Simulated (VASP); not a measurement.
# BAs (Fd-3m) in VASP: a series of runs

Runs on BAs. Level: PBE. Tasks: single point, relaxation of cell and atoms.

Program: VASP 6.6.1. These are calculated values, not measurements. Logs are shortened: lines on timing, memory, paths and dates and some standing lists are left out, and cuts for length are marked.

### Step 1. The cell of the first run

The structure is cubic, space group Fd-3m (No. 227). The conventional cell has a = 6.013 Å, b = 6.013 Å, c = 6.013 Å, α = 90.00°, β = 90.00°, γ = 90.00°. Within 3.4 Å of B (site symmetry -43m) lie 4 B at 2.60 Å and 10 As at 2.60 to 3.01 Å. As (site symmetry -43m) has 10 B at 2.60 to 3.01 Å and 4 As at 2.60 Å within 3.4 Å.

### Step 2. Single point, PBE

INCAR reads:

```
SYSTEM = BAs
PREC = Accurate
ENCUT = 520
EDIFF = 1E-6
ISMEAR = 0
SIGMA = 0.1
LREAL = .False.
LASPH = .True.
NELM = 60
ALGO = Normal
ISIF = 2
LWAVE = .False.
LCHARG = .False.
GGA = PE
NBANDS = 16
```

KPOINTS reads:

```
Automatic mesh
0
Gamma
  6 6 6
  0 0 0
```

POSCAR reads:

```
BAs
1.0
    0.0000000000      3.0064140754      3.0064140754
    3.0064140754      0.0000000000      3.0064140754
    3.0064140754      3.0064140754      0.0000000000
B As
2 2
Direct
    0.5000000000      0.5000000000      0.5000000000
    0.7500000000      0.7500000000      0.7500000000
    0.0000000000      0.0000000000      0.0000000000
    0.2500000000      0.2500000000      0.2500000000
```

Potentials or basis: VASP PAW PBE potentials, release 64 (B, As).

Command:

```bash
$ cat potpaw_PBE.64/B/POTCAR potpaw_PBE.64/As/POTCAR > POTCAR
$ mpirun -np 1 vasp_std > vasp.out
```

OUTCAR:

```text
SYSTEM = BAs
   PREC = Accurate
   ENCUT = 520
   EDIFF = 1E-6
   ISMEAR = 0
   LREAL = .False.
   LASPH = .True.
   NELM = 60
   ISIF = 2
   GGA = PE

 ion  position               nearest neighbor table
   1  0.500  0.500  0.500-
   2  0.750  0.750  0.750-
   3  0.000  0.000  0.000-   4 2.60   4 2.60   4 2.60   4 2.60
   4  0.250  0.250  0.250-   3 2.60   3 2.60   3 2.60   3 2.60

  LATTYP: Found a face centered cubic cell.
 ALAT       =     6.0128281508

  Lattice vectors:

 A1 = (   0.0000000000,   3.0064140754,   3.0064140754)
 A2 = (   3.0064140754,   0.0000000000,   3.0064140754)
 A3 = (   3.0064140754,   3.0064140754,   0.0000000000)

Analysis of symmetry for initial positions (statically):
=====================================================================
 Subroutine PRICEL returns:
 Original cell was already a primitive cell.

 Routine SETGRP: Setting up the symmetry group for a
 face centered cubic supercell.

 Subroutine GETGRP returns: Found 48 space group operations
 (whereof 24 operations were pure point group operations)
 out of a pool of 48 trial point group operations.

The static configuration has the point symmetry T_d .
 The point group associated with its full space group is O_h .

Analysis of symmetry for dynamics (positions and initial velocities):
=====================================================================
 Subroutine PRICEL returns:
 Original cell was already a primitive cell.

 Routine SETGRP: Setting up the symmetry group for a
 face centered cubic supercell.

 Subroutine GETGRP returns: Found 48 space group operations
 (whereof 24 operations were pure point group operations)
 out of a pool of 48 trial point group operations.

The dynamic configuration has the point symmetry T_d .
 The point group associated with its full space group is O_h .

 Subroutine INISYM returns: Found 48 space group operations
 (whereof 24 operations are pure point group operations),
 and found     1 'primitive' translations

----------------------------------------------------------------------------------------

                                     Primitive cell

  volume of cell :      54.3471

  direct lattice vectors                    reciprocal lattice vectors
     0.000000000  3.006414075  3.006414075    -0.166311089  0.166311089  0.166311089
     3.006414075  0.000000000  3.006414075     0.166311089 -0.166311089  0.166311089
     3.006414075  3.006414075  0.000000000     0.166311089  0.166311089 -0.166311089

  length of vectors
     4.251711560  4.251711560  4.251711560     0.288059257  0.288059257  0.288059257

  position of ions in fractional coordinates (direct lattice)
     0.500000000  0.500000000  0.500000000
     0.750000000  0.750000000  0.750000000
     0.000000000  0.000000000  0.000000000
     0.250000000  0.250000000  0.250000000

  ion indices of the primitive-cell ions
   primitive index   ion index
                 1           1
                 2           2
                 3           3
                 4           4

----------------------------------------------------------------------------------------

 KPOINTS: Automatic mesh

Automatic generation of k-mesh.
 Grid dimensions read from file:
 generate k-points for:    6    6    6

 Generating k-lattice:

  Cartesian coordinates                     Fractional coordinates (reciprocal lattice)
    -0.027718515  0.027718515  0.027718515     0.166666667  0.000000000  0.000000000
     0.027718515 -0.027718515  0.027718515     0.000000000  0.166666667  0.000000000
     0.027718515  0.027718515 -0.027718515     0.000000000  0.000000000  0.166666667

  Length of vectors
     0.048009876  0.048009876  0.048009876

  Shift w.r.t. Gamma in fractional coordinates (k-lattice)
     0.000000000  0.000000000  0.000000000

 Subroutine IBZKPT returns following result:
 ===========================================

 Found     16 irreducible k-points:

 Following reciprocal coordinates:
            Coordinates               Weight
  0.000000  0.000000  0.000000      1.000000
  0.166667  0.000000  0.000000      8.000000
  0.333333  0.000000  0.000000      8.000000
  0.500000  0.000000  0.000000      4.000000
  0.166667  0.166667  0.000000      6.000000
  0.333333  0.166667  0.000000     24.000000
[... 8 lines left out ...]
 -0.333333  0.333333  0.166667     24.000000
 -0.333333  0.500000  0.166667     12.000000
   k-points           NKPTS =     16   k-points in BZ     NKDIM =     16   number of bands    NBANDS=     16
   number of dos      NEDOS =    301   number of ions     NIONS =      4
   total plane-waves  NPLWV =  32768
   dimension x,y,z NGX =    32 NGY =   32 NGZ =   32
   dimension x,y,z NGXF=    64 NGYF=   64 NGZF=   64
   ions per type =               2   2
   NGX,Y,Z   is equivalent  to a cutoff of  12.51, 12.51, 12.51 a.u.
   NGXF,Y,Z  is equivalent  to a cutoff of  25.02, 25.02, 25.02 a.u.
 SYSTEM =  BAs
   PREC   = accura    normal or accurate (medium, high low for compatibility)
   ISTART =      0    job   : 0-new  1-cont  2-samecut
   ICHARG =      2    charge: 1-file 2-atom 10-const
   ISPIN  =      1    spin polarized calculation?
   LNONCOLLINEAR =      F non collinear calculations
   LSORBIT =      F    spin-orbit coupling
   LASPH  =      T    aspherical Exc in radial PAW
   ENCUT  =  520.0 eV  38.22 Ry    6.18 a.u.   7.91  7.91  7.91*2*pi/ulx,y,z
   NELM   =     60;   NELMIN=  2; NELMDL= -5     # of ELM steps
   EDIFF  = 0.1E-05   stopping-criterion for ELM
   LREAL  =      F    real-space projection
   EDIFFG = 0.1E-04   stopping-criterion for IOM
   NSW    =      0    number of steps for IOM
   IBRION =     -1    ionic relax: 0-MD 1-quasi-New 2-CG
   NFREE  =      0    steps in history (QN), initial steepest desc. (CG)
   ISIF   =      2    stress and relaxation
   ISYM   =      2    0-nonsym 1-usesym 2-fastsym
   POTIM  = 0.5000    time-step for ionic-motion
   TEBEG  =    0.0;   TEEND  =   0.0 temperature during run
   PSTRESS=    0.0 pullay stress
   NELECT =      16.0000    total number of electrons
   NUPDOWN=      -1.0000    fix difference up-down
   EMIN   =  10.00;   EMAX   =-10.00  energy-range for DOS
   EFERMI =   0.00;   METHOD = LEGACY
   ISMEAR =     0;   SIGMA  =   0.10  broadening in eV -4-tet -1-fermi 0-gaus
   EFERMI_NEDOS =   21; number of points for ismear=-14 and -15
   IALGO  =     38    algorithm
   IMIX   =      4    mixing-type and parameters
     AMIX     =   0.40;   BMIX     =  1.00
     AMIX_MAG =   1.60;   BMIX_MAG =  1.00
  volume/ion in A,a.u.               =      13.59        91.69
  Fermi-wavevector in a.u.,A,eV,Ry     =   1.089071  2.058045 16.137527  1.186075
  Thomas-Fermi vector in A             =   2.225266
   LORBIT       =      0    0 simple, 1 ext, 2 COOP (PROOUT), +10 PAW based schemes
   GGA     = PE    functional components
   LHFCALC =     F    Hartree Fock is set to
   AEXX    =    0.0000 exact exchange contribution
   IVDW    =     0    specifies the selected vdW correction
   LEPSILON=     F    determine dielectric tensor
   LRPA    =     F    only Hartree local field effects (RPA)
 non-spin polarized calculation
 Gauss-broadening in eV      SIGMA  =   0.10
  energy-cutoff  :      520.00
  volume of cell :       54.35
 maximum number of plane-waves:      1484
   NGX = 15   NGY = 15   NGZ = 15

 number of electron      16.0000000 magnetization

 Free energy of the ion-electron system (eV)
  ---------------------------------------------------
  ext. energy  EPLUGINS =         0.00000000
  ---------------------------------------------------
  free energy    TOTEN  =       -15.97399215 eV

  energy without entropy =      -15.96128903  energy(sigma->0) =      -15.96764059

 E-fermi :   6.1915     XC(G=0): -11.1079

 val. band max:        6.1231296940   @ k =   0.1667   0.0000   0.0000
 cond. band min:       6.1933648038   @ k =   0.3333   0.1667   0.0000
 fundamental gap:      0.0702351098
 Fermi energy:         6.1914542905

 k-point     1 :       0.0000    0.0000    0.0000
  band No.  band energies     occupation
      1      -9.0398      2.00000
      2      -0.0521      2.00000
      3       2.0199      2.00000
      4       3.5016      2.00000
      5       3.5016      2.00000
      6       3.5016      2.00000
[... 8 lines left out ...]
     15      12.1199      0.00000
     16      14.8117      0.00000

 k-point     2 :       0.1667    0.0000    0.0000
  band No.  band energies     occupation
      1      -8.7446      2.00000
      2      -1.2473      2.00000
      3       0.8772      2.00000
      4       2.7647      2.00000
      5       2.7647      2.00000
      6       3.5957      2.00000
[... 8 lines left out ...]
     15      13.3925      0.00000
     16      13.4824      0.00000

 k-point     3 :       0.3333    0.0000    0.0000
  band No.  band energies     occupation
      1      -7.9132      2.00000
      2      -3.5359      2.00000
      3       0.1030      2.00000
      4       2.2693      2.00000
      5       2.2693      2.00000
      6       3.3200      2.00000
[... 8 lines left out ...]
     15      12.9046      0.00000
     16      12.9046      0.00000

 k-point     4 :       0.5000    0.0000    0.0000
  band No.  band energies     occupation
      1      -7.1340      2.00000
      2      -4.8813      2.00000
      3      -0.1123      2.00000
      4       2.1476      2.00000
      5       2.1476      2.00000
      6       2.9884      2.00000
[... 8 lines left out ...]
     15      12.3606      0.00000
     16      13.2161      0.00000
[... 172 lines left out ...]
 k-point    14 :       0.5000    0.3333    0.1667
  band No.  band energies     occupation
      1      -7.1633      2.00000
      2      -3.8728      2.00000
      3      -1.7403      2.00000
      4      -0.2053      2.00000
      5       2.9555      2.00000
      6       3.0532      2.00000
[... 8 lines left out ...]
     15      12.2447      0.00000
     16      13.3643      0.00000

 k-point    15 :      -0.3333    0.3333    0.1667
  band No.  band energies     occupation
      1      -6.3577      2.00000
      2      -4.8279      2.00000
      3      -2.1955      2.00000
      4      -0.7526      2.00000
      5       3.1850      2.00000
      6       3.3196      2.00000
[... 8 lines left out ...]
     15      12.9674      0.00000
     16      13.1202      0.00000

 k-point    16 :      -0.3333    0.5000    0.1667
  band No.  band energies     occupation
      1      -5.5446      2.00000
      2      -5.5446      2.00000
      3      -1.7143      2.00000
      4      -1.7143      2.00000
      5       2.6165      2.00000
      6       2.6165      2.00000
[... 8 lines left out ...]
     15      12.7463      0.00000
     16      12.7463      0.00000

------------------------ aborting loop because EDIFF is reached ----------------------------------------

  FORCE on cell =-STRESS in cart. coord.  units (eV):
  Direction    XX          YY          ZZ          XY          YZ          ZX
  --------------------------------------------------------------------------------------
  -------------------------------------------------------------------------------------
  Total       -0.0608449     -0.0608449     -0.0608449      0.0000000     -0.0000000      0.0000000
  in kB       -1.7937340     -1.7937340     -1.7937340      0.0000000     -0.0000000      0.0000000
  external PRESSURE =      -1.7937340 kB  Pullay stress =       0.0000000 kB

 VOLUME and BASIS-vectors are now :
 -----------------------------------------------------------------------------
  energy-cutoff  :      520.00
  volume of cell :       54.35
      direct lattice vectors                 reciprocal lattice vectors
     0.000000000  3.006414075  3.006414075    -0.166311089  0.166311089  0.166311089
     3.006414075  0.000000000  3.006414075     0.166311089 -0.166311089  0.166311089
     3.006414075  3.006414075  0.000000000     0.166311089  0.166311089 -0.166311089

 POSITION                                       TOTAL-FORCE (eV/Angst)
 -----------------------------------------------------------------------------------
      3.00641      3.00641      3.00641        -0.000000     -0.000000     -0.000000
      4.50962      4.50962      4.50962         0.000000      0.000000      0.000000
      0.00000      0.00000      0.00000        -0.000000     -0.000000     -0.000000
      1.50321      1.50321      1.50321         0.000000      0.000000      0.000000
 -----------------------------------------------------------------------------------
    total drift:                                0.000000     -0.000000      0.000000

  FREE ENERGIE OF THE ION-ELECTRON SYSTEM (eV)
  ---------------------------------------------------
  free  energy   TOTEN  =       -15.9739921505 eV

  energy  without entropy=      -15.9612890323  energy(sigma->0) =      -15.96764059
```

It took 8.3 s on 1 thread of AMD EPYC 9R45 (Zen 5), shared host; peak memory 0.15 GiB.

What came out:

- Free energy: -15.9740 eV
- Pressure: -0.2 GPa
- Band gap on the k mesh: zero (bands 8 and 9 overlap by 5.08 eV)

(Part 1 of 2 ends here.)

The gap in the log of VASP goes by the Fermi energy; the results here count the filled bands.